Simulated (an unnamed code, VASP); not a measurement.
**Two plane-wave programs on CdSe4**

```
Cd Se
1.0
     3.77874    0.00000    0.00000
     0.00000    7.60031    0.00000
     0.00000    0.00000    5.59131
Cd Se
1 4
Cartesian
  1.8894 0.0000 3.0463
  0.0000 6.5499 1.1974
  0.0000 1.0504 1.1974
  0.0000 2.0909 2.7854
  0.0000 5.5094 2.7854
```

Alike in both runs: task relaxation of cell and atoms; functional PBE; k mesh 4 × 2 × 3; occupations gaussian, width 0.2 eV; no spin polarisation.

```csv
,VASP,unnamed code
version,VASP 6.6.1,unnamed code
potentials or method,"VASP PAW PBE potentials, release 64 (Cd, Se), cutoff 600 eV","scalar-relativistic, plane waves, PAW"
valence electrons in the cell,36,84
```

The unnamed code gave:

- gap on the k mesh at the Fermi level, each at its own relaxed structure (eV): none
- relaxed volume (Å³/atom): 36.89
- relaxed length of the cell vector where the two differ most in proportion (Å): 5.717

Q: Which values does VASP return?

A: gap on the k mesh at the Fermi level, each at its own relaxed structure (eV): none; relaxed volume (Å³/atom): 36.94; relaxed length of the cell vector where the two differ most in proportion (Å): 5.415.

A gap of «none» marks a metal or a gap that the smearing closes. One of these differences is far larger than is usual between the two programs; its cause wasn't traced. VASP's potentials hold 36 valence electrons a cell and the unnamed code's 84, so a difference there can come from the potentials and not from the codes.

The k mesh is coarse, so the values compare programs but aren't converged. Noted on VASP's run: the volume moved by over 15 %.

How long it took:

- unnamed code: 30 s of wall time on 1 thread of an AMD EPYC 9R45 (Zen 5), started by `dft run input.yaml --threads 1 --pin off --max-ram 2560MiB --backend cpu --events-out ev --progress --plain --runs-dir out`.

Each time is that of a single run on a shared host, so it is rough. The unnamed code's time covers its whole relaxation, of 8 steps. The unnamed code was a development build.
